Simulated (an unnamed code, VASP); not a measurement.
Co: VASP beside the unnamed code

```
Co
1.0
     4.42322    0.00000    0.00000
     0.00000    4.42322    0.00000
     0.00000    0.00000    4.42322
Co
8
Direct
  0.00000 0.00000 0.00000
  0.50000 0.50000 0.50000
  0.25000 0.00000 0.50000
  0.75000 0.00000 0.50000
  0.50000 0.25000 0.00000
  0.50000 0.75000 0.00000
  0.00000 0.50000 0.25000
  0.00000 0.50000 0.75000
```

Alike in both runs: functional revPBE; k mesh 6 × 6 × 6; occupations fermi-dirac, width 0.1 eV; no spin polarisation.

The unnamed code relaxed the structure, and its values are those at the end. VASP's run is a single point on that final structure, the one shown.

|  | VASP | unnamed code |
| --- | --- | --- |
| version | VASP 6.6.1 | unnamed code |
| potentials or method | VASP PAW PBE potentials, release 64 (Co) | plane waves (420 eV) with PAW, scalar-relativistic |
| plane-wave cutoff (eV) | 520 | 420 |
| valence electrons in the cell | 72 | 136 |

|  | VASP | unnamed code | unnamed code less VASP |
| --- | --- | --- | --- |
| pressure (GPa) | -0.6 | 0.0 | +0.63 |

VASP's potentials were made for PBE, not for revPBE. VASP's potentials hold 72 valence electrons a cell and the unnamed code's 136, so a difference there can come from the potentials and not from the codes.

How long it took:

|  | VASP | unnamed code |
| --- | --- | --- |
| wall time | not given | 8.5 s |
| run on | 1 core | 4 threads |
| processor | Intel Xeon Platinum 8259CL (Skylake/Cascade Lake) | Arm Neoverse V2 |
| launch command | `mpirun -np 1 vasp_std > vasp.out` | `dft run input.yaml --threads 4 --pin off --max-ram 8192MiB --backend cpu --events-out ev --progress --plain --runs-dir out` |

Each time is that of a single run on a shared host, so it is rough. The unnamed code's time covers its whole relaxation, of 5 steps. The unnamed code was a development build.
